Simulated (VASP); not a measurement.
Here is a VASP 6.6.1 calculation.

The input INCAR:

```
ALGO = Normal ; EDIFF = 1E-8
ENCUT = 520 ; ISIF = 2
ISMEAR = -1 ; LASPH = T
LCHARG = F ; LEFG = T
LREAL = F ; LWAVE = F
NBANDS = 18 ; NELM = 100
PREC = Accurate ; SIGMA = 0.05
```

File KPOINTS:

```
k-points
0
Gamma
  11 11 11
```

File POSCAR:

```
ScCu
1.0
    3.2234400000      0.0000000000      0.0000000000
    0.0000000000      3.2234400000      0.0000000000
    0.0000000000      0.0000000000      3.2560000000
Sc Cu
1 1
Direct
    0.5000000000      0.5000000000      0.5000000000
    0.0000000000      0.0000000000      0.0000000000
```

Potentials or basis: VASP PAW LDA potentials, release 64 (Sc_sv, Cu).

Run with:

```console
$ cat potpaw_LDA.64/Sc_sv/POTCAR potpaw_LDA.64/Cu/POTCAR > POTCAR
$ mpirun -np 1 vasp_std > vasp.out
```

**Question.** Estimate the band gap on the k mesh.

**Answer.** Zero (bands 11 and 12 overlap by 1.86 eV).

**Question.** Predict the pressure.

**Answer.** -5.6 GPa.

Electric field gradients, principal values (V/Å²):
| atom | least | middle | greatest (by size) |
| --- | --- | --- | --- |
| 1 Sc | 0.790 | 0.790 | -1.581 |
| 2 Cu | 0.306 | 0.306 | -0.613 |

Caveat: the cell differs from its parent crystal (equal xx and yy strain of -1 %); the cell stands under tension; without QUAD_EFG the Cq values of the log hold for a quadrupole moment of 1 mb, not for the nuclei.

Timing: the VASP run behind this (2 atoms in its input) needed 99 s on one MPI rank of virtual AMD Turin. The host was shared with other jobs, which can slow a run.
